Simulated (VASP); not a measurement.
# LiSc3 in VASP: further runs, part 2 of 2

VASP 6.6.1.

## (3) Single point, PBE

Contents of INCAR:

```
SYSTEM = LiSc3
PREC = Accurate
ENCUT = 520
EDIFF = 1E-6
ISMEAR = 0
SIGMA = 0.2
LREAL = .FALSE.
LASPH = .TRUE.
NELM = 80
ALGO = Fast
ISIF = 2
LWAVE = .FALSE.
LCHARG = .FALSE.
GGA = PE
NBANDS = 46
```

Contents of KPOINTS:

```
Automatic mesh
0
G
  6 6 2
  0 0 0
```

Contents of POSCAR:

```
LiSc3
1.0
    2.3454588616     -2.3436791167      0.0011298071
    2.3442860913      2.3425123648      0.0005968759
    0.0074289469     -0.0017659164     16.8023831706
Li Sc
2 6
Direct
    1.0006764269      0.9997924860     -0.0001631514
    0.9993119920      0.9992337298      0.5000779791
    0.5001060482      0.4987875996      0.3821500953
    0.4994528102      0.5004099835      0.8823128155
    0.0001850818     -0.0002760644      0.2498749858
   -0.0003294598      1.0010594211      0.7501475320
    0.5004161823      0.5001284116      0.1176692301
    0.5001809183      0.5008644330      0.6179305137
```

Potentials or basis: VASP PAW PBE potentials, release 64 (Li_sv, Sc_sv).

Run with:

```sh
> cat potpaw_PBE.64/Li_sv/POTCAR potpaw_PBE.64/Sc_sv/POTCAR > POTCAR
> mpirun -np 1 vasp_std > vasp.out
```

OUTCAR:

```text
SYSTEM = LiSc3
   PREC = Accurate
   ENCUT = 520
   EDIFF = 1E-6
   ISMEAR = 0
   LREAL = .FALSE.
   LASPH = .TRUE.
   NELM = 80
   ISIF = 2
   GGA = PE

 ion  position               nearest neighbor table
   1  0.001  1.000  1.000-
   2  0.999  0.999  0.500-
   3  0.500  0.499  0.382-   5 3.23   5 3.23   5 3.23   5 3.23
   4  0.499  0.500  0.882-   6 3.23   6 3.23   6 3.23   6 3.23
   5  0.000  1.000  0.250-   3 3.23   7 3.23   7 3.23   7 3.23   7 3.23   3 3.23   3 3.23   3 3.23

   6  1.000  0.001  0.750-   4 3.23   8 3.23   4 3.23   8 3.23   4 3.23   8 3.23   4 3.23   8 3.23

   7  0.500  0.500  0.118-   5 3.23   5 3.23   5 3.23   5 3.23
   8  0.500  0.501  0.618-   6 3.23   6 3.23   6 3.23   6 3.23

  Warning from LATTYP: Got some problem with cell dimensions!
  Tried to take original basis but could not verify dimensions!
  LATTYP: Found a triclinic cell.
 ALAT       =     3.3157216937
 B/A-ratio  =     1.4133247876
 C/A-ratio  =     5.0674895115
 COS(alpha) =     0.0002189335
 COS(beta)  =     0.0007277868
 COS(gamma) =     0.7070153498

  Lattice vectors:

 A1 = (  -2.3454588616,   2.3436791167,  -0.0011298071)
 A2 = (  -0.0011727703,   4.6861914815,  -0.0005329312)
[... 189 lines left out ...]

 E-fermi :   3.1268     XC(G=0):  -9.3836

 val. band max:        3.0802846420   @ k =   0.3333   0.3333   0.5000
 cond. band min:       3.1331765602   @ k =   0.3333   0.3333  -0.0000
 fundamental gap:      0.0528919182
 Fermi energy:         3.1268036510

 k-point     1 :       0.0000    0.0000    0.0000
  band No.  band energies     occupation
      1     -46.5398      2.00000
      2     -46.5383      2.00000
      3     -46.5365      2.00000
      4     -46.5348      2.00000
      5     -46.0939      2.00000
      6     -46.0928      2.00000
[... 1165 lines left out ...]
     45       4.5744      0.00000
     46       4.6421      0.00000

 [... further k-points ...]
[... 5 lines left out ...]
  --------------------------------------------------------------------------------------
  -------------------------------------------------------------------------------------
  Total        0.1206190      0.1476927      0.1654758      0.0163637      0.0111805     -0.0238654
  in kB        1.0466856      1.2816205      1.4359358      0.1419979      0.0970203     -0.2070951
  external PRESSURE =       1.2547473 kB  Pullay stress =       0.0000000 kB

 VOLUME and BASIS-vectors are now :
 -----------------------------------------------------------------------------
  energy-cutoff  :      520.00
  volume of cell :      184.63
      direct lattice vectors                 reciprocal lattice vectors
     2.345458862 -2.343679117  0.001129807     0.213178179 -0.213339565 -0.000116676
     2.344286091  2.342512365  0.000596876     0.213284341  0.213446271 -0.000071868
     0.007428947 -0.001765916 16.802383171    -0.000021911  0.000006763  0.059515377

 POSITION                                       TOTAL-FORCE (eV/Angst)
 -----------------------------------------------------------------------------------
      2.35281      2.33868     16.80024        -0.001433      0.006279      0.005965
      4.69005     -0.00223      8.40423         0.007304     -0.001292     -0.001284
      2.34512     -0.00435      6.42190         0.001656      0.006599      0.005069
      2.35110      0.00010     14.82582         0.003578     -0.002553      0.002068
      2.34593      2.34099      4.19909        -0.001718     -0.003206      0.003375
      2.35274     -2.34175     12.60540        -0.002080     -0.004338     -0.002574
      2.34702     -0.00147      1.97799        -0.001040     -0.002218     -0.007380
      2.35191     -0.00007     10.38357        -0.006266      0.000730     -0.005239
 -----------------------------------------------------------------------------------
    total drift:                                0.000030     -0.000081      0.000642

  FREE ENERGIE OF THE ION-ELECTRON SYSTEM (eV)
  ---------------------------------------------------
  free  energy   TOTEN  =       -40.5714467226 eV

  energy  without entropy=      -40.3137836820  energy(sigma->0) =      -40.44261520
```

stdout:

```text
POSCAR found type information on POSCAR LiSc
 POSCAR found :  2 types and       8 ions
 scaLAPACK will be used
 LDA part: xc-table for (Slater+PW92), standard interpolation
 POSCAR, INCAR and KPOINTS ok, starting setup
 FFT: planning ... GRIDC
 FFT: planning ... GRID_SOFT
 FFT: planning ... GRID
 WAVECAR not read
 entering main loop
WARNING in EDDRMM: call to ZHEGV failed, returncode =   8  4     21
WARNING in EDDRMM: call to ZHEGV failed, returncode =   6  3     19
WARNING in EDDRMM: call to ZHEGV failed, returncode =   8  4     19
WARNING in EDDRMM: call to ZHEGV failed, returncode =   8  4     26
WARNING in EDDRMM: call to ZHEGV failed, returncode =   8  4     17
WARNING in EDDRMM: call to ZHEGV failed, returncode =   6  3     10
WARNING in EDDRMM: call to ZHEGV failed, returncode =   6  3     19
WARNING in EDDRMM: call to ZHEGV failed, returncode =   8  4     10
WARNING in EDDRMM: call to ZHEGV failed, returncode =   8  4     12
WARNING in EDDRMM: call to ZHEGV failed, returncode =   8  4     22
[... 5 lines left out ...]
WARNING in EDDRMM: call to ZHEGV failed, returncode =   8  4     41
WARNING in EDDRMM: call to ZHEGV failed, returncode =   6  3     36
WARNING in EDDRMM: call to ZHEGV failed, returncode =   8  4     19
WARNING in EDDRMM: call to ZHEGV failed, returncode =   6  3     20
WARNING in EDDRMM: call to ZHEGV failed, returncode =   6  3     22
WARNING in EDDRMM: call to ZHEGV failed, returncode =   6  3     18
WARNING in EDDRMM: call to ZHEGV failed, returncode =   6  3     15
WARNING in EDDRMM: call to ZHEGV failed, returncode =   6  3     16
WARNING in EDDRMM: call to ZHEGV failed, returncode =   8  4     17
WARNING in EDDRMM: call to ZHEGV failed, returncode =   6  3     37
```

Wall time 14 min (1 thread of AMD EPYC 9R45 (Zen 5), shared host); peak memory 0.42 GiB.

Results:

```yaml
Free_energy: -40.5714 eV
Largest_force: 0.009 eV/Å
Band_gap_on_the_k_mesh: zero (bands 36 and 37 overlap by 0.56 eV)
```

Forces on the atoms (eV/Å):
```
Li  -0.001  0.006  0.006
Li   0.007 -0.001 -0.001
Sc   0.002  0.007  0.005
Sc   0.004 -0.003  0.002
Sc  -0.002 -0.003  0.003
Sc  -0.002 -0.004 -0.003
Sc  -0.001 -0.002 -0.007
Sc  -0.006  0.001 -0.005
```

Caveat: the cutoff is under 1.25 times the usual one of these potentials, so pressure, stress and relaxed cells hold a basis-set (Pulay) error.

The gap in the log of VASP goes by the Fermi energy; the results here count the filled bands.